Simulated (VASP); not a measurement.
Set up this calculation in VASP 6.6.1, as the native input.

```yaml
Task: electric field gradients
Functional: PBEsol
Potentials_or_basis: VASP PAW PBE potentials, release 64 (Na_pv)
Cutoff: 400 eV
k_mesh: 13 × 13 × 7
Occupations: fermi-dirac, width 0.05 eV
Spin: no spin polarisation
Dipole_correction: no
Further_INCAR_settings: ALGO = Normal; EDIFF = 1e-08; NBANDS = 14
```

The structure of Na lies in POSCAR:

```
Na
1.0
    3.7670009976      0.0000000000      0.0000000000
   -1.8835004988      3.2623185600      0.0000000000
    0.0000000000      0.0000000000      6.0924600000
Na
2
Direct
    0.3333333333      0.6666666667      0.2500000000
    0.6666666667      0.3333333333      0.7500000000
```

This isn't the form of Na at room conditions, which is bcc.

This cell differs from its parent crystal: zz strain of -1 %.

The input as run:

INCAR

```
ALGO = Normal
EDIFF = 1E-8
ENCUT = 400
GGA = PS
GGA_COMPAT = False
ISIF = 2
ISMEAR = -1
LASPH = True
LCHARG = False
LEFG = True
LREAL = False
LWAVE = False
NBANDS = 14
NELM = 120
PREC = Accurate
SIGMA = 0.05
```

KPOINTS

```
k-points
0
Gamma
  13 13 7
```

Potentials or basis: VASP PAW PBE potentials, release 64 (Na_pv).

Command:

```sh
$ cat potpaw_PBE.64/Na_pv/POTCAR > POTCAR
$ mpirun -np 1 vasp_std > vasp.out
```

It gave:

* Pressure: -0.4 GPa
* Band gap on the k mesh: zero (bands 7 and 8 overlap by 3.32 eV)
* Largest electric field gradient by atom: Na -0.13 V/Å²

Caveat: the cell differs from its parent crystal (zz strain of -1 %); without QUAD_EFG the Cq values of the log hold for a quadrupole moment of 1 mb, not for the nuclei; the PAW data sets were made with another functional, which shifts forces and pressure a little.

Wall time 25 s on 1 thread of Intel Xeon 8481C, on a shared host, peak memory 0.19 GiB.
